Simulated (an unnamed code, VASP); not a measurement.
**GeS in VASP and in the unnamed code**

```xyz
8
Lattice="10.4700 0.0000 0.0000 0.0000 3.6410 0.0000 0.0000 0.0000 4.4259" Properties=species:S:1:pos:R:3 pbc="T T T"
Ge    6.5019    0.9103    1.6103
Ge    9.2031    2.7308    3.8232
Ge    1.2669    0.9103    0.6027
Ge    3.9681    2.7308    2.8156
S     8.8937    0.9103    2.2139
S     6.8113    2.7308    0.0009
S     3.6587    0.9103    4.4250
S     1.5763    2.7308    2.2120
```

Change from the starting cell: z stretched by +3 %, ions relaxed.

Alike in both runs: functional PBE; k mesh 5 × 12 × 10; occupations fermi-dirac, width 0.02 eV; no spin polarisation.

The unnamed code relaxed the structure, and its values are those at the end. VASP's run is a single point on that final structure, the one shown.

|  | VASP | unnamed code |
| --- | --- | --- |
| version | VASP 6.6.1 | unnamed code |
| potentials or method | VASP PAW PBE potentials, release 64 (Ge_d, S) | plane-wave PAW, scalar-relativistic |
| plane-wave cutoff (eV) | 500 | 420 |
| valence electrons in the cell | 80 | 80 |

```tsv
	VASP	unnamed code	unnamed code less VASP
gap on the k mesh at the Fermi level (eV)	1.20	1.20	-0.006
pressure (GPa)	1.0	1.0	+0.09
rms of the force components (eV/Å)	0.004	0.002	-0.0020
```

With one functional, cell and mesh, what is left measures potentials, basis and numerics. The unnamed code's warnings: stress scf threshold loose.

Cost of the runs:

|  | VASP | unnamed code |
| --- | --- | --- |
| wall time | not given | 274 s |
| run on | 1 core | 1 thread |
| processor | virtual AMD Turin | Intel Xeon Platinum 8259CL (Skylake/Cascade Lake) |
| launch command | `mpirun -np 1 vasp_std > vasp.out` | `dft run input.yaml --threads 1 --pin off --max-ram 3072MiB --backend cpu --events-out ev --progress --plain --runs-dir out` |

Each time is that of a single run on a shared host, so it is rough. The unnamed code's time covers its whole relaxation, of 5 steps. The unnamed code was a development build.
